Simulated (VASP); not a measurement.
Input of a VASP 6.6.1 run:

The input INCAR:

```
SYSTEM = AlNi3
PREC = Accurate
ENCUT = 520
EDIFF = 1E-6
ISMEAR = 0
SIGMA = 0.1
LREAL = .FALSE.
LASPH = .TRUE.
NELM = 80
ALGO = Fast
ISIF = 2
LWAVE = .FALSE.
LCHARG = .TRUE.
GGA = PE
LELF = .TRUE.
LVHAR = .TRUE.
NBANDS = 24
```

Contents of KPOINTS:

```
regular mesh
0
G
  18 14 10
  0 0 0
```

POSCAR

```
AlNi3
1.0
    2.6159397522      0.0000000000      0.0000000000
    0.0000000000      3.3985803684      0.0000000000
    0.0000000000      0.0000000000      5.1400708140
Al Ni
1 3
Direct
    0.5000000000      0.5000000000      0.5000000000
    0.0000000000      0.0000000000      0.7535723443
    0.0000000000      0.0000000000      0.2464276557
    0.5000000000      0.5000000000      0.0000000000
```

Potentials or basis: VASP PAW PBE potentials, release 64 (Al, Ni).

The run is started by

```bash
$ cat potpaw_PBE.64/Al/POTCAR potpaw_PBE.64/Ni/POTCAR > POTCAR
$ mpirun -np 1 vasp_std > vasp.out
```

(1) Predict the pressure.

(2) Predict the largest force.

(3) What does it give for the band gap on the k mesh?

Results:

(1) 0.2 GPa.

(2) 0.007 eV/Å.

(3) zero (an odd number of electrons rules out a gap without spin polarisation).

Cost: the PBE single point behind this (4 atoms in its input) needed 4.8 min of wall time on one MPI rank of Intel Xeon 6975P-C (Granite Rapids). The host was shared, so the time is rough.
